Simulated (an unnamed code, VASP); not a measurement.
**NaH6 in VASP and in the unnamed code**

```xyz
7
Lattice="3.8343 0.0000 0.0000 0.0000 3.8343 0.0000 0.0000 0.0000 3.8343" Properties=species:S:1:pos:R:3 pbc="T T T"
Na    1.9172    1.9172    1.9172
H     0.0000    0.0000    1.4968
H     0.0000    0.0000    2.3376
H     1.4968    0.0000    0.0000
H     2.3376    0.0000    0.0000
H     0.0000    1.4968    0.0000
H     0.0000    2.3376    0.0000
```

Change from the starting cell: species swapped into the SmB6 type (Pm-3m, No. 221).

Alike in both runs: functional PBE; k mesh 4 × 4 × 4; occupations gaussian, width 0.1 eV; no spin polarisation.

The unnamed code relaxed the structure, and its values are those at the end. VASP's run is a single point on that final structure, the one shown.

|  | VASP | unnamed code |
| --- | --- | --- |
| version | VASP 6.6.1 | unnamed code |
| potentials or method | VASP PAW PBE potentials, release 64 (Na_pv, H) | scalar-relativistic, plane waves, PAW |
| plane-wave cutoff (eV) | 500 | 420 |
| valence electrons in the cell | 13 | 15 |

```tsv
	VASP	unnamed code	unnamed code less VASP
gap on the k mesh at the Fermi level (eV)	none	none	-
pressure (GPa)	-0.2	0.1	+0.28
rms of the force components (eV/Å)	0.006	0.001	-0.0050
```

A gap of «none» marks a metal or a gap that the smearing closes. VASP's potentials hold 13 valence electrons a cell and the unnamed code's 15, so a difference there can come from the potentials and not from the codes.

The k mesh is coarse, so the values compare programs but aren't converged.

Time and hardware:

- unnamed code: 5.1 s of wall time on 1 thread of an Arm Neoverse V2, started by `dft run input.yaml --threads 1 --pin off --max-ram 2048MiB --backend cpu --events-out ev --progress --plain --runs-dir out`.

Each run was timed once on a host shared with other jobs, which can slow it. The unnamed code's time covers its whole relaxation, of 8 steps. The unnamed code was a development build.
